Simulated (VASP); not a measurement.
# TiO2: relaxation of the atoms with PBE

TiO2:

```xyz
6
Lattice="4.5490 0.0000 0.0000 0.0000 4.5490 0.0000 0.0000 0.0000 2.9174" Properties=species:S:1:pos:R:3 pbc="T T T"
Ti    0.0000    0.0000    0.0000
Ti    2.2745    2.2745    1.4587
O     1.3826    1.3826    0.0000
O     0.8919    3.6571    1.4587
O     3.1663    3.1663    0.0000
O     3.6571    0.8919    1.4587
```

This cell differs from its parent crystal: strained cell.

| Item | Value |
| --- | --- |
| Program | VASP 6.6.1 |
| Task | relaxation of the atoms |
| Functional | PBE |
| Potentials or basis | VASP PAW PBE potentials, release 64 (Ti_sv, O) |
| Cutoff | 520 eV |
| k mesh | 6 × 6 × 10 |
| Occupations | gaussian, width 0.02 eV |
| Spin | no spin polarisation |
| Dipole correction | no |
| Further INCAR settings | ALGO = Normal; EDIFF = 1e-06; IBRION = 2; EDIFFG = -0.002; NSW = 60 |

```yaml
Energy_gained_by_relaxing: 0.3 meV/atom
Ionic_steps: 3
Pressure_after_relaxing: 14.3 GPa
Band_gap_on_the_k_mesh: 1.88 eV
```

Stress tensor (GPa, compression positive):
```
13.55  0.00  0.00
 0.00 13.55  0.00
 0.00  0.00 15.94
```

The path:
| step | energy change (eV) | largest force (eV/Å) | pressure (GPa) |
| --- | --- | --- | --- |
| 1 | 0.0000 | 0.1528 | 14.70 |
| 2 | -0.0020 | 0.0191 | 14.30 |
| 3 | -0.0020 | 0.0004 | 14.34 |

Final structure:
```
Ti O
1.0
     4.54897    0.00000    0.00000
     0.00000    4.54897    0.00000
     0.00000    0.00000    2.91744
Ti O
2 4
Direct
  0.00000 0.00000 0.00000
  0.50000 0.50000 0.50000
  0.30293 0.30293 0.00000
  0.19707 0.80293 0.50000
  0.69707 0.69707 0.00000
  0.80293 0.19707 0.50000
```

Levels at points of the mesh, in eV from the valence-band top:
```csv
k point,band 21,band 22,band 23,band 24,band 25,band 26,band 27,band 28
"(0.00, 0.00, 0.00)",-0.71,-0.49,-0.49,0.00,1.88,2.15,2.45,2.58
"(0.50, 0.00, 0.00)",-1.70,-1.70,-0.78,-0.78,2.58,2.58,3.16,3.16
"(0.50, 0.50, 0.00)",-1.33,-1.33,-1.13,-1.13,1.91,1.91,2.60,2.60
"(0.00, 0.00, 0.50)",-2.53,-2.53,-1.46,-1.46,3.09,3.09,3.34,3.34
"(0.50, 0.00, 0.50)",-2.12,-2.12,-1.11,-1.11,1.95,1.95,3.36,3.36
"(0.50, 0.50, 0.50)",-1.39,-1.39,-0.68,-0.68,2.69,2.69,3.28,3.28
```

Wall time 3.7 min on 1 thread of Oxide Virtual Turin-like Processor (shared host), peak memory 0.2 GiB.

Caveat: the cell differs from its parent crystal (strained cell). A k mesh can miss the band edges.
